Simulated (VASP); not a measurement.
# BiTe (Cm) in VASP: a series of runs

BiTe is run at these levels: PBE; tasks: single point.

Program: VASP 6.6.1. These are calculated values, not measurements. Logs are shortened: lines on timing, memory, paths and dates and some standing lists are left out, and cuts for length are marked.

### 1 The cell of the first run

Symmetry: Cm, No. 8, monoclinic system. The conventional cell has a = 6.502 Å, b = 6.502 Å, c = 4.598 Å, α = 90.00°, β = 135.00°, γ = 90.00°. Bi (site symmetry m) has 5 Te at 2.73 to 3.47 Å within 3.6 Å. Within 3.6 Å of Te (site symmetry m) lie 5 Bi at 2.73 to 3.47 Å.

### 2 Single point, PBE (atoms displaced along several vibrational modes)

INCAR

```
SYSTEM = BiTe
  ALGO = Normal
  EDIFF = 1E-6
  ENCUT = 500
  GGA = PE
  GGA_COMPAT = .False.
  ISIF = 2
  ISMEAR = 0
  LASPH = .True.
  LCHARG = .True.
  LELF = .True.
  LREAL = .False.
  LVHAR = .True.
  LWAVE = .False.
  NBANDS = 18
  NELM = 120
  PREC = Accurate
  SIGMA = 0.15
```

KPOINTS

```
k-points
0
Gamma
  12 12 12
  0 0 0
```

POSCAR

```
BiTe
1.0
    0.0000000000      3.2511939987      3.2511939987
    3.2511939987      0.0000000000      3.2511939987
    3.2511939987      3.2511939987      0.0000000000
Bi Te
1 1
Direct
   -0.0203484414      0.0203484414      0.0406874926
    0.5333262180      0.4666737820      0.4333629429
```

Potentials or basis: VASP PAW PBE potentials, release 64 (Bi_d, Te).

Command:

```console
cat potpaw_PBE.64/Bi_d/POTCAR potpaw_PBE.64/Te/POTCAR > POTCAR
mpirun -np 1 vasp_std > vasp.out
```

OUTCAR:

```text
SYSTEM = BiTe
   EDIFF = 1E-6
   ENCUT = 500
   GGA = PE
   ISIF = 2
   ISMEAR = 0
   LASPH = .True.
   LREAL = .False.
   NELM = 120
   PREC = Accurate

 ion  position               nearest neighbor table
   1  0.980  0.020  0.041-   2 2.73   2 3.12   2 3.30   2 3.30   2 3.47   2 3.78
   2  0.533  0.467  0.433-   1 2.73   1 3.12   1 3.30   1 3.30   1 3.47   1 3.78

  LATTYP: Found a face centered cubic cell.
 ALAT       =     6.5023879974

  Lattice vectors:

 A1 = (   0.0000000000,   3.2511939987,   3.2511939987)
 A2 = (   3.2511939987,   0.0000000000,   3.2511939987)
 A3 = (   3.2511939987,   3.2511939987,   0.0000000000)

Analysis of symmetry for initial positions (statically):
=====================================================================
 Subroutine PRICEL returns:
 Original cell was already a primitive cell.

 Routine SETGRP: Setting up the symmetry group for a
 face centered cubic supercell.

 Subroutine GETGRP returns: Found  2 space group operations
 (whereof  2 operations were pure point group operations)
 out of a pool of 48 trial point group operations.

The static configuration has the point symmetry C_1h.

Analysis of symmetry for dynamics (positions and initial velocities):
=====================================================================
 Subroutine PRICEL returns:
 Original cell was already a primitive cell.

 Routine SETGRP: Setting up the symmetry group for a
 face centered cubic supercell.

 Subroutine GETGRP returns: Found  2 space group operations
 (whereof  2 operations were pure point group operations)
 out of a pool of 48 trial point group operations.

The dynamic configuration has the point symmetry C_1h.

 Subroutine INISYM returns: Found  2 space group operations
 (whereof  2 operations are pure point group operations),
 and found     1 'primitive' translations

----------------------------------------------------------------------------------------

                                     Primitive cell

  volume of cell :      68.7319

  direct lattice vectors                    reciprocal lattice vectors
     0.000000000  3.251193999  3.251193999    -0.153789654  0.153789654  0.153789654
     3.251193999  0.000000000  3.251193999     0.153789654 -0.153789654  0.153789654
     3.251193999  3.251193999  0.000000000     0.153789654  0.153789654 -0.153789654

  length of vectors
     4.597882647  4.597882647  4.597882647     0.266371494  0.266371494  0.266371494

  position of ions in fractional coordinates (direct lattice)
     0.979651559  0.020348441  0.040687493
     0.533326218  0.466673782  0.433362943

  ion indices of the primitive-cell ions
   primitive index   ion index
                 1           1
                 2           2

----------------------------------------------------------------------------------------

 KPOINTS: k-points

Automatic generation of k-mesh.
 Grid dimensions read from file:
 generate k-points for:   12   12   12

 Generating k-lattice:

  Cartesian coordinates                     Fractional coordinates (reciprocal lattice)
    -0.012815804  0.012815804  0.012815804     0.083333333  0.000000000  0.000000000
     0.012815804 -0.012815804  0.012815804     0.000000000  0.083333333  0.000000000
     0.012815804  0.012815804 -0.012815804     0.000000000  0.000000000  0.083333333

  Length of vectors
     0.022197625  0.022197625  0.022197625

  Shift w.r.t. Gamma in fractional coordinates (k-lattice)
     0.000000000  0.000000000  0.000000000

 Subroutine IBZKPT returns following result:
 ===========================================

 Found    476 irreducible k-points:

 Following reciprocal coordinates:
            Coordinates               Weight
  0.000000  0.000000  0.000000      1.000000
  0.083333  0.000000  0.000000      4.000000
  0.000000  0.000000  0.083333      4.000000
  0.166667  0.000000  0.000000      4.000000
  0.000000  0.000000  0.166667      4.000000
  0.250000  0.000000  0.000000      4.000000
[... 16 lines left out ...]
  0.250000  0.083333  0.000000      4.000000
  0.000000  0.250000  0.083333      4.000000
 [... further k-points ...]
   k-points           NKPTS =    476   k-points in BZ     NKDIM =    476   number of bands    NBANDS=     18
   number of dos      NEDOS =    301   number of ions     NIONS =      2
   total plane-waves  NPLWV =  46656
   dimension x,y,z NGX =    36 NGY =   36 NGZ =   36
   dimension x,y,z NGXF=    72 NGYF=   72 NGZF=   72
   ions per type =               1   1
   NGX,Y,Z   is equivalent  to a cutoff of  13.02, 13.02, 13.02 a.u.
   NGXF,Y,Z  is equivalent  to a cutoff of  26.03, 26.03, 26.03 a.u.
 SYSTEM =  BiTe
   PREC   = accura    normal or accurate (medium, high low for compatibility)
   ISTART =      0    job   : 0-new  1-cont  2-samecut
   ICHARG =      2    charge: 1-file 2-atom 10-const
   ISPIN  =      1    spin polarized calculation?
   LNONCOLLINEAR =      F non collinear calculations
   LSORBIT =      F    spin-orbit coupling
   LASPH  =      T    aspherical Exc in radial PAW
   ENCUT  =  500.0 eV  36.75 Ry    6.06 a.u.   8.38  8.38  8.38*2*pi/ulx,y,z
   NELM   =    120;   NELMIN=  2; NELMDL= -5     # of ELM steps
   EDIFF  = 0.1E-05   stopping-criterion for ELM
   LREAL  =      F    real-space projection
   EDIFFG = 0.1E-04   stopping-criterion for IOM
   NSW    =      0    number of steps for IOM
   IBRION =     -1    ionic relax: 0-MD 1-quasi-New 2-CG
   NFREE  =      0    steps in history (QN), initial steepest desc. (CG)
   ISIF   =      2    stress and relaxation
   ISYM   =      2    0-nonsym 1-usesym 2-fastsym
   POTIM  = 0.5000    time-step for ionic-motion
   TEBEG  =    0.0;   TEEND  =   0.0 temperature during run
   PSTRESS=    0.0 pullay stress
   NELECT =      21.0000    total number of electrons
   NUPDOWN=      -1.0000    fix difference up-down
   EMIN   =  10.00;   EMAX   =-10.00  energy-range for DOS
   EFERMI =   0.00;   METHOD = LEGACY
   ISMEAR =     0;   SIGMA  =   0.15  broadening in eV -4-tet -1-fermi 0-gaus
   EFERMI_NEDOS =   21; number of points for ismear=-14 and -15
   IALGO  =     38    algorithm
   IMIX   =      4    mixing-type and parameters
     AMIX     =   0.40;   BMIX     =  1.00
     AMIX_MAG =   1.60;   BMIX_MAG =  1.00
  volume/ion in A,a.u.               =      34.37       231.91
  Fermi-wavevector in a.u.,A,eV,Ry     =   1.102626  2.083662 16.541758  1.215785
  Thomas-Fermi vector in A             =   2.239072
   LORBIT       =      0    0 simple, 1 ext, 2 COOP (PROOUT), +10 PAW based schemes
   GGA     = PE    functional components
   LHFCALC =     F    Hartree Fock is set to
   AEXX    =    0.0000 exact exchange contribution
   IVDW    =     0    specifies the selected vdW correction
   LEPSILON=     F    determine dielectric tensor
   LRPA    =     F    only Hartree local field effects (RPA)
 non-spin polarized calculation
 Gauss-broadening in eV      SIGMA  =   0.15
  energy-cutoff  :      500.00
  volume of cell :       68.73
 maximum number of plane-waves:      1807
 NGX is ok and might be reduce to    36

 number of electron      21.0000000 magnetization

 Free energy of the ion-electron system (eV)
  ---------------------------------------------------
  ext. energy  EPLUGINS =         0.00000000
  ---------------------------------------------------
  free energy    TOTEN  =        -6.75396391 eV

  energy without entropy =       -6.73663809  energy(sigma->0) =       -6.74530100

 E-fermi :   6.8216     XC(G=0):  -9.3086

 val. band max:        6.8202098280   @ k =   0.1667  -0.3333   0.4167
 cond. band min:       6.8265508728   @ k =   0.0000   0.0833   0.2500
 fundamental gap:      0.0063410448
 Fermi energy:         6.8215950989

 k-point     1 :       0.0000    0.0000    0.0000
  band No.  band energies     occupation
      1     -16.6856      2.00000
      2     -16.6274      2.00000
      3     -16.6149      2.00000
      4     -16.5583      2.00000
      5     -16.5568      2.00000
      6      -7.2734      2.00000
[... 10 lines left out ...]
     17      12.2564      0.00000
     18      12.8979      0.00000

 k-point     2 :       0.0833    0.0000    0.0000
  band No.  band energies     occupation
      1     -16.6859      2.00000
      2     -16.6270      2.00000
      3     -16.6147      2.00000
      4     -16.5585      2.00000
      5     -16.5564      2.00000
      6      -7.2128      2.00000
[... 10 lines left out ...]
     17      12.7846      0.00000
     18      13.3602      0.00000

 k-point     3 :       0.0000    0.0000    0.0833
  band No.  band energies     occupation
      1     -16.6859      2.00000
      2     -16.6272      2.00000
      3     -16.6146      2.00000
      4     -16.5583      2.00000
      5     -16.5565      2.00000
      6      -7.2189      2.00000
[... 10 lines left out ...]
     17      12.8281      0.00000
     18      13.4565      0.00000

 k-point     4 :       0.1667    0.0000    0.0000
  band No.  band energies     occupation
      1     -16.6868      2.00000
      2     -16.6260      2.00000
      3     -16.6139      2.00000
      4     -16.5590      2.00000
      5     -16.5556      2.00000
      6      -7.0331      2.00000
[... 10 lines left out ...]
     17      13.8343      0.00000
     18      14.3131      0.00000

 k-point     5 :       0.0000    0.0000    0.1667
  band No.  band energies     occupation
      1     -16.6868      2.00000
      2     -16.6267      2.00000
      3     -16.6137      2.00000
      4     -16.5583      2.00000
      5     -16.5558      2.00000
      6      -7.0590      2.00000
[... 10 lines left out ...]
     17      13.8511      0.00000
     18      14.4784      0.00000

 k-point     6 :       0.2500    0.0000    0.0000
  band No.  band energies     occupation
      1     -16.6880      2.00000
      2     -16.6246      2.00000
      3     -16.6129      2.00000
      4     -16.5598      2.00000
      5     -16.5545      2.00000
      6      -6.7416      2.00000
[... 10 lines left out ...]
     17      15.0551      0.00000
     18      15.5578      0.00000

 k-point     7 :       0.0000    0.0000    0.2500
  band No.  band energies     occupation
      1     -16.6880      2.00000
      2     -16.6261      2.00000
      3     -16.6125      2.00000
      4     -16.5584      2.00000
      5     -16.5549      2.00000
      6      -6.8065      2.00000
[... 10 lines left out ...]
     17      15.1304      0.00000
     18      15.7157      0.00000

 k-point     8 :       0.3333    0.0000    0.0000
  band No.  band energies     occupation
      1     -16.6893      2.00000
      2     -16.6233      2.00000
      3     -16.6119      2.00000
      4     -16.5605      2.00000
      5     -16.5533      2.00000
      6      -6.3566      2.00000
[... 10 lines left out ...]
     17      15.7907      0.00000
     18      16.9157      0.00000
[... 229 lines left out ...]
     17      13.1753      0.00000
     18      13.9362      0.00000

 k-point    20 :       0.0833    0.0833   -0.0833
  band No.  band energies     occupation
      1     -16.6862      2.00000
      2     -16.6276      2.00000
      3     -16.6132      2.00000
      4     -16.5592      2.00000
      5     -16.5552      2.00000
      6      -7.0762      2.00000
[... 10 lines left out ...]
     17      13.1794      0.00000
     18      14.0394      0.00000

 k-point    21 :       0.0000    0.0833    0.1667
  band No.  band energies     occupation
      1     -16.6877      2.00000
      2     -16.6261      2.00000
      3     -16.6133      2.00000
      4     -16.5576      2.00000
      5     -16.5568      2.00000
      6      -7.0615      2.00000
[... 10 lines left out ...]
     17      13.4715      0.00000
     18      13.7986      0.00000

 k-point    22 :      -0.0833    0.0833   -0.0833
  band No.  band energies     occupation
      1     -16.6863      2.00000
      2     -16.6256      2.00000
      3     -16.6151      2.00000
      4     -16.5591      2.00000
      5     -16.5553      2.00000
      6      -7.0605      2.00000
[... 10 lines left out ...]
     17      13.1970      0.00000
     18      13.9492      0.00000

 k-point    23 :       0.2500    0.0833    0.0000
  band No.  band energies     occupation
      1     -16.6871      2.00000
      2     -16.6265      2.00000
      3     -16.6122      2.00000
      4     -16.5602      2.00000
      5     -16.5541      2.00000
      6      -6.8246      2.00000
[... 10 lines left out ...]
     17      14.2007      0.00000
     18      14.7910      0.00000

 k-point    24 :       0.0000    0.2500    0.0833
  band No.  band energies     occupation
      1     -16.6891      2.00000
      2     -16.6241      2.00000
      3     -16.6125      2.00000
      4     -16.5586      2.00000
      5     -16.5559      2.00000
      6      -6.7802      2.00000
[... 10 lines left out ...]
     17      14.5334      0.00000
     18      14.9537      0.00000

 [... further k-points ...]

------------------------ aborting loop because EDIFF is reached ----------------------------------------

  FORCE on cell =-STRESS in cart. coord.  units (eV):
  Direction    XX          YY          ZZ          XY          YZ          ZX
  --------------------------------------------------------------------------------------
  -------------------------------------------------------------------------------------
  Total        4.3713928      1.4013183      1.1147661     -0.7021379      0.0000000      0.0000000
  in kB      101.8994316     32.6654560     25.9857750    -16.3671975      0.0000000      0.0000000
  external PRESSURE =      53.5168875 kB  Pullay stress =       0.0000000 kB

 VOLUME and BASIS-vectors are now :
 -----------------------------------------------------------------------------
  energy-cutoff  :      500.00
  volume of cell :       68.73
      direct lattice vectors                 reciprocal lattice vectors
     0.000000000  3.251193999  3.251193999    -0.153789654  0.153789654  0.153789654
     3.251193999  0.000000000  3.251193999     0.153789654 -0.153789654  0.153789654
     3.251193999  3.251193999  0.000000000     0.153789654  0.153789654 -0.153789654

 POSITION                                       TOTAL-FORCE (eV/Angst)
 -----------------------------------------------------------------------------------
      0.19844      3.31732      3.25119        -2.029004     -0.225546      0.000000
      2.92619      3.14289      3.25119         2.029004      0.225546      0.000000
 -----------------------------------------------------------------------------------
    total drift:                                0.000321     -0.000110     -0.000000

  FREE ENERGIE OF THE ION-ELECTRON SYSTEM (eV)
  ---------------------------------------------------
  free  energy   TOTEN  =        -6.7539639067 eV

  energy  without entropy=       -6.7366380897  energy(sigma->0) =       -6.74530100
```

Wall time 12 min (1 thread of Oxide Virtual Turin-like, shared host); peak memory 0.62 GiB.

Results:

| Property | Result |
| --- | --- |
| Free energy | -6.7540 eV |
| Pressure | 5.4 GPa |
| Largest force | 2.042 eV/Å |
| Band gap on the k mesh | zero (an odd number of electrons rules out a gap without spin polarisation) |

Forces on the atoms (eV/Å):
```
Bi  -2.029 -0.226  0.000
Te   2.029  0.226  0.000
```

Caveat: the cell differs from its parent crystal (atoms displaced along several vibrational modes); the stress differs along the axes, from 3 to 10 GPa; spin-orbit coupling is left out, which moves the levels of the heavy elements; an odd number of electrons without spin polarisation forces a metal; a magnetic or distorted state may lie lower.

### 3 Single point, PBE (atoms displaced along several vibrational modes)

INCAR

```
ALGO = Normal ; EDIFF = 1E-6
ENCUT = 500 ; GGA = PE
GGA_COMPAT = False ; ISIF = 2
ISMEAR = 0 ; LASPH = True
LCHARG = False ; LREAL = False
LWAVE = False ; NBANDS = 18
NELM = 120 ; PREC = Accurate
SIGMA = 0.15
```

KPOINTS

```
k-points
0
Gamma
  12 12 12
```

POSCAR

```
BiTe
1.0
    0.0000000000      3.2511939987      3.2511939987
    3.2511939987      0.0000000000      3.2511939987
    3.2511939987      3.2511939987      0.0000000000
Bi Te
1 1
Direct
   -0.0101789158      0.0101789158      0.0305179670
    0.5166707985      0.4833292015      0.4500183625
```

Potentials or basis: VASP PAW PBE potentials, release 64 (Bi_d, Te).

Command:

```console
cat potpaw_PBE.64/Bi_d/POTCAR potpaw_PBE.64/Te/POTCAR > POTCAR
mpirun -np 1 vasp_std > vasp.out
```

OUTCAR:

```text
EDIFF = 1E-6
   ENCUT = 500
   GGA = PE
   ISIF = 2
   ISMEAR = 0
   LASPH = True
   LREAL = False
   NELM = 120
   PREC = Accurate

 ion  position               nearest neighbor table
   1  0.990  0.010  0.031-   2 2.91   2 3.10   2 3.27   2 3.27   2 3.44   2 3.60
   2  0.517  0.483  0.450-   1 2.91   1 3.10   1 3.27   1 3.27   1 3.44   1 3.60

  LATTYP: Found a face centered cubic cell.
 ALAT       =     6.5023879974

  Lattice vectors:

 A1 = (   0.0000000000,   3.2511939987,   3.2511939987)
[... 691 lines left out ...]
------------------------ aborting loop because EDIFF is reached ----------------------------------------

  FORCE on cell =-STRESS in cart. coord.  units (eV):
  Direction    XX          YY          ZZ          XY          YZ          ZX
  --------------------------------------------------------------------------------------
  -------------------------------------------------------------------------------------
  Total        1.7925840      0.9011003      0.6016143     -0.4474866      0.0000000      0.0000000
  in kB       41.7860626     21.0051147     14.0239413    -10.4311449      0.0000000      0.0000000
  external PRESSURE =      25.6050395 kB  Pullay stress =       0.0000000 kB

 VOLUME and BASIS-vectors are now :
 -----------------------------------------------------------------------------
  energy-cutoff  :      500.00
  volume of cell :       68.73
      direct lattice vectors                 reciprocal lattice vectors
     0.000000000  3.251193999  3.251193999    -0.153789654  0.153789654  0.153789654
     3.251193999  0.000000000  3.251193999     0.153789654 -0.153789654  0.153789654
     3.251193999  3.251193999  0.000000000     0.153789654  0.153789654 -0.153789654

 POSITION                                       TOTAL-FORCE (eV/Angst)
 -----------------------------------------------------------------------------------
      0.13231      3.31732      3.25119        -0.950433     -0.351291      0.000000
      3.03449      3.14289      3.25119         0.950433      0.351291      0.000000
 -----------------------------------------------------------------------------------
    total drift:                                0.000307      0.000628      0.000000

  FREE ENERGIE OF THE ION-ELECTRON SYSTEM (eV)
  ---------------------------------------------------
  free  energy   TOTEN  =        -7.0002229761 eV

  energy  without entropy=       -6.9827401620  energy(sigma->0) =       -6.99148157
```

stdout:

```text
POSCAR found type information on POSCAR BiTe
 POSCAR found :  2 types and       2 ions
 scaLAPACK will be used
 LDA part: xc-table for (Slater+PW92), standard interpolation
 POSCAR, INCAR and KPOINTS ok, starting setup
 FFT: planning ... GRIDC
 FFT: planning ... GRID_SOFT
 FFT: planning ... GRID
 WAVECAR not read
 entering main loop
```

Run time: 17 min. Hardware: 1 thread of Oxide Virtual Turin-like, shared host; peak memory 0.62 GiB.

What came out:

```
Free energy            : -7.0002 eV
Pressure               : 2.6 GPa
Largest force          : 1.013 eV/Å
Band gap on the k mesh : zero (an odd number of electrons rules out a gap without spin polarisation)
```

Forces in eV/Å, atoms in the order of the input:
```
Bi  -0.950 -0.351  0.000
Te   0.950  0.351  0.000
```

Levels at points of the mesh, in eV from the Fermi level:
```
           k point  band 6  band 7  band 8  band 9  band 10  band 11  band 12  band 13  band 14  band 15
(0.00, 0.00, 0.00)  -13.82   -8.30   -3.11   -2.62    -2.57     1.32     1.36     2.12     4.48     4.93
(0.50, 0.00, 0.00)  -12.01  -11.33   -2.76   -2.46    -1.93    -0.93    -0.31     0.05     6.75     7.51
(0.00, 0.00, 0.50)  -12.41  -10.79   -2.86   -2.32    -2.10    -0.84    -0.54    -0.09     6.41     7.87
(0.50, 0.50, 0.00)  -12.24  -10.02   -5.77   -4.37    -3.91     1.04     3.54     4.29     4.58     8.24
(0.00, 0.50, 0.50)  -11.86  -10.66   -5.52   -4.20    -4.14     1.79     3.41     3.62     4.88     8.40
(0.50, 0.00, 0.50)  -12.16  -10.19   -5.71   -4.26    -4.03     1.18     3.58     4.10     4.65     8.24
```

Caveat: the cell differs from its parent crystal (atoms displaced along several vibrational modes); spin-orbit coupling is left out, which moves the levels of the heavy elements; an odd number of electrons without spin polarisation forces a metal; a magnetic or distorted state may lie lower.
